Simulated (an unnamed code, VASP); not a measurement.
# InSb5 in VASP and in the unnamed code

```
In Sb
1.0
     5.08935    0.00000    0.00000
    -2.54467    4.40751    0.00000
     0.00000    0.00000    9.67441
In Sb
1 5
Direct
  0.00000 0.00000 0.00000
  0.50000 0.00000 0.50000
  0.00000 0.50000 0.50000
  0.50000 0.50000 0.50000
  0.00000 0.00000 0.67959
  0.00000 0.00000 0.32041
```

Alike in both runs: task relaxation of cell and atoms; functional PBE; k mesh 6 × 6 × 2; occupations gaussian, width 0.1 eV; no spin polarisation.

|  | VASP | unnamed code |
| --- | --- | --- |
| version | VASP 6.6.1 | unnamed code |
| potentials or method | VASP PAW PBE potentials, release 64 (In_d, Sb), cutoff 600 eV | scalar-relativistic, plane waves, PAW |
| valence electrons in the cell | 38 | 88 |

|  | VASP | unnamed code | unnamed code less VASP |
| --- | --- | --- | --- |
| gap on the k mesh at the Fermi level, each at its own relaxed structure (eV) | none | none | - |
| relaxed volume (Å³/atom) | 51.36 | 51.41 | +0.046 |
| relaxed cell length with the largest relative difference (Å) | 9.399 | 9.425 | +0.0260 |

A gap of «none» marks a metal or a gap that the smearing closes. VASP's potentials hold 38 valence electrons a cell and the unnamed code's 88, so a difference there can come from the potentials and not from the codes.

Neither program's run includes spin-orbit coupling. Noted on VASP's run: the volume moved by over 15 %.

Run times:

- unnamed code: 128 s of wall time on 1 thread of an Arm Neoverse V1, started by `dft run input.yaml --threads 1 --pin off --max-ram 2560MiB --backend cpu --events-out ev --progress --plain --runs-dir out`.

Each run was timed once on a host shared with other jobs, which can slow it. The unnamed code's time covers its whole relaxation, of 11 steps. The unnamed code was a development build.
